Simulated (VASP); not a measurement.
Write the native input for VASP 6.6.1 that does the following.

* Task: single point
* Functional: PBE
* Potentials or basis: VASP PAW PBE potentials, release 64 (Si, O)
* Cutoff: 520 eV
* k mesh: 10 × 10 × 4
* Occupations: gaussian, width 0.1 eV
* Spin: no spin polarisation
* Dipole correction: no
* Further INCAR settings: ALGO = Fast; EDIFF = 1e-06; NBANDS = 28

The structure of Si3O lies in POSCAR:

```
Si3O
1.0
    3.5615622302      0.0024266722     -0.0116739845
    0.1294526062      4.3054114361     -0.0434816350
    0.4915804792      1.6020491615      8.8501220879
Si O
6 2
Direct
    0.5328087578      0.1611274494      0.7576426099
    0.6114647599      0.7295428000      0.3190502849
    0.0414456238      0.7870800727      0.7570280164
    0.6669128333      0.2745234482      0.1911709428
    0.5764090080      0.6439397989      0.5918908905
    0.3566723921      0.4542905032      0.9543818818
    0.0983856904      0.2494098653      0.1014946177
    0.1159009348      0.7000860625      0.3273407556
```

One way to write it, as run:

INCAR

```
PREC = Accurate
ENCUT = 520
EDIFF = 1E-6
ISMEAR = 0
SIGMA = 0.1
LREAL = F
LASPH = T
NELM = 80
ALGO = Fast
ISIF = 2
LWAVE = F
LCHARG = F
GGA = PE
NBANDS = 28
```

KPOINTS

```
regular mesh
0
Gamma
  10 10 4
```

Potentials or basis: VASP PAW PBE potentials, release 64 (Si, O).

The run is started by

```sh
$ cat potpaw_PBE.64/Si/POTCAR potpaw_PBE.64/O/POTCAR > POTCAR
$ mpirun -np 1 vasp_std > vasp.out
```

It gave:

```yaml
Pressure: 0.0 GPa
Largest_force: 0.047 eV/Å
Band_gap_on_the_k_mesh: zero (bands 18 and 19 overlap by 0.79 eV)
```

Wall time 19 min on 1 thread of Oxide Virtual Turin-like Processor, with other jobs on the host, peak memory 0.61 GiB.
